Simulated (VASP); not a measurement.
# BaS (P6_3/mmc) in VASP: further runs, part 2 of 2

VASP 6.6.1.

### 4 Single point, PBE (32.03 Å³/atom)

This run uses another cell than the first one, of 32.03 Å³/atom.

INCAR

```
PREC = Accurate
ENCUT = 520
EDIFF = 1E-6
ISMEAR = 0
SIGMA = 0.05
LREAL = F
LASPH = T
NELM = 100
ALGO = Normal
ISIF = 2
LWAVE = F
LCHARG = F
GGA = PE
NBANDS = 24
```

KPOINTS

```
regular mesh
0
Gamma
  8 8 6
```

POSCAR

```
BaS
1.0
    4.3777650345      0.0000000000      0.0000000000
   -2.1888825173      3.7912557317      0.0000000000
    0.0000000000      0.0000000000      7.7194884965
Ba S
2 2
Direct
    0.3333333333      0.6666666667      0.2500000000
    0.6666666667      0.3333333333      0.7500000000
    0.0000000000      0.0000000000      0.0000000000
    0.0000000000      0.0000000000      0.5000000000
```

Potentials or basis: VASP PAW PBE potentials, release 64 (Ba_sv, S).

Command:

```console
cat potpaw_PBE.64/Ba_sv/POTCAR potpaw_PBE.64/S/POTCAR > POTCAR
mpirun -np 1 vasp_std > vasp.out
```

OUTCAR:

```text
PREC = Accurate
   ENCUT = 520
   EDIFF = 1E-6
   ISMEAR = 0
   LREAL = F
   LASPH = T
   NELM = 100
   ISIF = 2
   GGA = PE

 ion  position               nearest neighbor table
   1  0.333  0.667  0.250-   3 3.18   4 3.18   3 3.18   4 3.18   3 3.18   4 3.18   2 4.61   2 4.61
                             2 4.61   2 4.61   2 4.61   2 4.61
   2  0.667  0.333  0.750-   3 3.18   4 3.18   3 3.18   4 3.18   3 3.18   4 3.18   1 4.61   1 4.61
                             1 4.61   1 4.61   1 4.61   1 4.61
   3  0.000  0.000  0.000-   1 3.18   2 3.18   2 3.18   1 3.18   2 3.18   1 3.18
   4  0.000  0.000  0.500-   1 3.18   2 3.18   2 3.18   1 3.18   2 3.18   1 3.18

  LATTYP: Found a hexagonal cell.
 ALAT       =     4.3777650345
 C/A-ratio  =     1.7633400687

  Lattice vectors:

 A1 = (   4.3777650345,   0.0000000000,   0.0000000000)
 A2 = (  -2.1888825173,   3.7912557317,   0.0000000000)
 A3 = (   0.0000000000,   0.0000000000,   7.7194884965)

Analysis of symmetry for initial positions (statically):
=====================================================================
 Subroutine PRICEL returns:
 Original cell was already a primitive cell.

[... 175 lines left out ...]

 E-fermi :   2.2744     XC(G=0):  -8.6806

 val. band max:        2.0639909508   @ k =   0.0000   0.0000   0.0000
 cond. band min:       3.9514354414   @ k =   0.5000  -0.0000   0.0000
 fundamental gap:      1.8874444906
 Fermi energy:         2.2743651074

 k-point     1 :       0.0000    0.0000    0.0000
  band No.  band energies     occupation
      1     -24.5133      2.00000
      2     -24.4772      2.00000
      3     -10.7133      2.00000
      4      -9.5818      2.00000
      5      -9.5818      2.00000
      6      -9.5595      2.00000
[... 637 lines left out ...]
     23       7.7957      0.00000
     24       8.5387      0.00000

 [... further k-points ...]

------------------------ aborting loop because EDIFF is reached ----------------------------------------

  FORCE on cell =-STRESS in cart. coord.  units (eV):
  Direction    XX          YY          ZZ          XY          YZ          ZX
  --------------------------------------------------------------------------------------
  -------------------------------------------------------------------------------------
  Total        1.1975799      1.1975799      1.1609991     -0.0000000      0.0000000      0.0000000
  in kB       14.9758345     14.9758345     14.5183887     -0.0000000      0.0000000      0.0000000
  external PRESSURE =      14.8233525 kB  Pullay stress =       0.0000000 kB

 VOLUME and BASIS-vectors are now :
 -----------------------------------------------------------------------------
  energy-cutoff  :      520.00
  volume of cell :      128.12
      direct lattice vectors                 reciprocal lattice vectors
     4.377765035  0.000000000  0.000000000     0.228427061  0.131882425  0.000000000
    -2.188882517  3.791255732  0.000000000     0.000000000  0.263764850  0.000000000
     0.000000000  0.000000000  7.719488497     0.000000000  0.000000000  0.129542262

 POSITION                                       TOTAL-FORCE (eV/Angst)
 -----------------------------------------------------------------------------------
     -0.00000      2.52750      1.92987        -0.000000      0.000000      0.000000
      2.18888      1.26375      5.78962         0.000000     -0.000000      0.000000
      0.00000      0.00000      0.00000         0.000000     -0.000000      0.000000
      0.00000      0.00000      3.85974         0.000000     -0.000000      0.000000
 -----------------------------------------------------------------------------------
    total drift:                               -0.000000      0.000000     -0.000000

  FREE ENERGIE OF THE ION-ELECTRON SYSTEM (eV)
  ---------------------------------------------------
  free  energy   TOTEN  =       -20.1204638139 eV

  energy  without entropy=      -20.1204638139  energy(sigma->0) =      -20.12046381
```

OSZICAR:

```text
N       E                     dE             d eps       ncg     rms          rms(c)
DAV:   1     0.197501542646E+03    0.19750E+03   -0.13398E+04  1920   0.113E+03
DAV:   2    -0.766574551902E+01   -0.20517E+03   -0.19144E+03  2696   0.217E+02
DAV:   3    -0.208437918726E+02   -0.13178E+02   -0.13068E+02  2608   0.580E+01
DAV:   4    -0.212329548038E+02   -0.38916E+00   -0.38891E+00  3072   0.900E+00
DAV:   5    -0.212352474875E+02   -0.22927E-02   -0.22925E-02  2432   0.769E-01    0.702E+00
DAV:   6    -0.201141410067E+02    0.11211E+01   -0.23193E+00  2296   0.642E+00    0.491E+00
DAV:   7    -0.200958307996E+02    0.18310E-01   -0.77788E-01  2776   0.347E+00    0.277E+00
DAV:   8    -0.201090904319E+02   -0.13260E-01   -0.72330E-02  2232   0.133E+00    0.103E+00
DAV:   9    -0.201182076016E+02   -0.91172E-02   -0.21664E-02  2248   0.877E-01    0.212E-01
DAV:  10    -0.201189307481E+02   -0.72315E-03   -0.14105E-03  2448   0.198E-01    0.114E-01
DAV:  11    -0.201203382938E+02   -0.14075E-02   -0.14437E-03  2048   0.211E-01    0.791E-02
DAV:  12    -0.201204628257E+02   -0.12453E-03   -0.29130E-04  2344   0.810E-02    0.192E-02
DAV:  13    -0.201204629090E+02   -0.83261E-07   -0.12395E-05  2736   0.159E-02    0.353E-03
DAV:  14    -0.201204639493E+02   -0.10403E-05   -0.19290E-06  2080   0.707E-03    0.329E-03
DAV:  15    -0.201204638139E+02    0.13536E-06   -0.35366E-07  1784   0.366E-03
   1 F= -.20120464E+02 E0= -.20120464E+02  d E =-.150586E-11
```

stdout:

```text
POSCAR found type information on POSCAR BaS
 POSCAR found :  2 types and       4 ions
 scaLAPACK will be used
 LDA part: xc-table for (Slater+PW92), standard interpolation
 POSCAR, INCAR and KPOINTS ok, starting setup
 FFT: planning ... GRIDC
 FFT: planning ... GRID_SOFT
 FFT: planning ... GRID
 WAVECAR not read
 entering main loop
```

Wall time 1.8 min (1 thread of Intel Xeon Platinum 8259CL at 2.50GHz (Skylake/Cascade Lake), shared host); peak memory 0.32 GiB.

What came out:

* Free energy: -20.1205 eV
* Pressure: 1.5 GPa
* Band gap on the k mesh: 1.89 eV (least direct gap 2.19 eV)

Caveat: spin-orbit coupling is left out, which moves the levels of the heavy elements. A k mesh can miss the band edges.

### 5 Summary

```csv
cell,gap on the mesh (eV),pressure (GPa)
"a = 4.317, b = 4.317, c = 7.653 Å, angles 90.0, 90.0, 120.0°, 4 atoms",1.85,3.3
"a = 4.348, b = 4.348, c = 7.667 Å, angles 90.0, 90.0, 120.0°, 4 atoms",1.85,2.5
"a = 4.378, b = 4.378, c = 7.719 Å, angles 90.0, 90.0, 120.0°, 4 atoms",1.89,1.5
```

Alike in all rows: task single point; level PBE; potentials or basis VASP PAW PBE potentials, release 64 (Ba_sv, S); no spin polarisation; k mesh 8 × 8 × 6; cutoff (eV) 520; smearing gaussian 0.05 eV.

Caveats: spin-orbit coupling is left out, which moves the levels of the heavy elements; the cell stands under pressure (at least some runs).

Absolute energies hang on the potentials; compare differences alone.
